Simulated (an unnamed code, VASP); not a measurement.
## Zr in VASP and in the unnamed code

```
Zr
1.0
     3.10647    0.01118    0.00533
    -1.54355    2.70910   -0.01448
     0.00849   -0.02172    4.89233
Zr
2
Direct
  0.36562 0.68293 0.24169
  0.63438 0.31707 0.75831
```

Alike in both runs: task single point; functional PBE; k mesh 14 × 14 × 8; occupations gaussian, width 0.1 eV; no spin polarisation.

```csv
,VASP,unnamed code
version,VASP 6.6.1,unnamed code
potentials or method,"VASP PAW PBE potentials, release 64 (Zr_sv)","scalar-relativistic, plane waves, PAW"
plane-wave cutoff (eV),500,420
valence electrons in the cell,24,24
```

VASP gave:

- gap on the k mesh at the Fermi level (eV): none
- pressure (GPa): 14.8
- traceless stress, the component that is largest in VASP (GPa): 3.04
- rms of the force components (eV/Å): 0.379

Estimate the unnamed code's values.

gap on the k mesh at the Fermi level (eV): none; pressure (GPa): 14.7; traceless stress, the component that is largest in VASP (GPa): 3.04; rms of the force components (eV/Å): 0.377.

Atom by atom the forces differ by 0.002 eV/Å (rms over components). A gap of «none» marks a metal or a gap that the smearing closes.

Time and hardware:

- unnamed code: 45 s of wall time on 1 thread (processor not recorded), started by `dft run input.yaml --threads 1 --pin off --max-ram 1331MiB --backend cpu --events-out ev --progress --plain --runs-dir out`.

Each time is that of a single run on a shared host, so it is rough. A run may also have computed things that aren't shown. The unnamed code was a development build. These times show the scale of the cost.
